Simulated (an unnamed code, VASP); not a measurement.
# Two plane-wave programs on CoBi

```
CELL_PARAMETERS angstrom
0.00000 2.67218 2.67218
2.67218 0.00000 2.67218
2.67218 2.67218 0.00000
ATOMIC_POSITIONS crystal
Co 0.00000 0.00000 0.00000
Bi 0.50000 0.50000 0.50000
```

Alike in both runs: task relaxation of cell and atoms; functional PBE; k mesh 13 × 13 × 13; occupations fermi-dirac, width 0.05 eV; collinear spin.

|  | VASP | unnamed code |
| --- | --- | --- |
| version | VASP 6.6.1 | unnamed code |
| potentials or method | VASP PAW PBE potentials, release 64 (Co, Bi_d) | PAW with the unnamed code's default frozen-core files, scalar-relativistic |
| plane-wave cutoff (eV) | 600 | 420 |
| valence electrons in the cell | 24 | 32 |

The unnamed code gave:

* net moment per atom (μB): 0.27
* size of the moment on the site where the two differ most (μB): 0.02
* relaxed volume (Å³/atom): 19.69
* relaxed length of the cell vector where the two differ most in proportion (Å): 3.819

Q: What did VASP give for the same quantities?

A: net moment per atom (μB): 0.27; size of the moment on the site where the two differ most (μB): 0.03; relaxed volume (Å³/atom): 19.68; relaxed length of the cell vector where the two differ most in proportion (Å): 3.818.

Site moments also hang on the region over which each program counts them. VASP's potentials hold 24 valence electrons a cell and the unnamed code's 32, so a difference there can come from the potentials and not from the codes.

Spin-orbit coupling is off throughout.
